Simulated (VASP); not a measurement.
WS2, a slab with vacuum:

```
CELL_PARAMETERS angstrom
3.18031 0.00000 0.00000
-1.59016 2.75423 0.00000
0.00000 0.00000 30.83257
ATOMIC_POSITIONS crystal
W 0.33333 0.66667 0.29190
S 0.66667 0.33333 0.34248
S 0.66667 0.33333 0.24132
```

Base run:

| Item | Value |
| --- | --- |
| Program | VASP 6.6.1 |
| Functional | PBEsol |
| Potentials or basis | VASP PAW PBE potentials, release 64 (W_sv, S) |
| Cutoff | 520 eV |
| k mesh | 6 × 6 × 1 |
| Occupations | gaussian, width 0.01 eV |
| Spin | no spin polarisation |

Its results: band gap on the k mesh 1.80 eV; largest force 0.079 eV/Å.

Problem. The run is repeated on the same cell with these changes: functional from PBEsol to r2SCAN. What comes out?

Solution. Band gap on the k mesh 1.92 eV (least direct gap 1.93 eV); largest force 0.021 eV/Å.

Caveats: the PAW data sets were made with another functional, which shifts forces and pressure a little; spin-orbit coupling is left out, which moves the levels of the heavy elements.

A k mesh can miss the band edges.

Wall time of the runs with 3 atoms in the input: PBEsol single point, 90 s; r2SCAN single point, 5.4 min. They ran on one MPI rank of Intel Xeon Platinum 8488C (Sapphire Rapids). Launch command: `mpirun -np 1 vasp_std > vasp.out`. This isn't a like-for-like benchmark. The hosts were shared, so the times are rough.
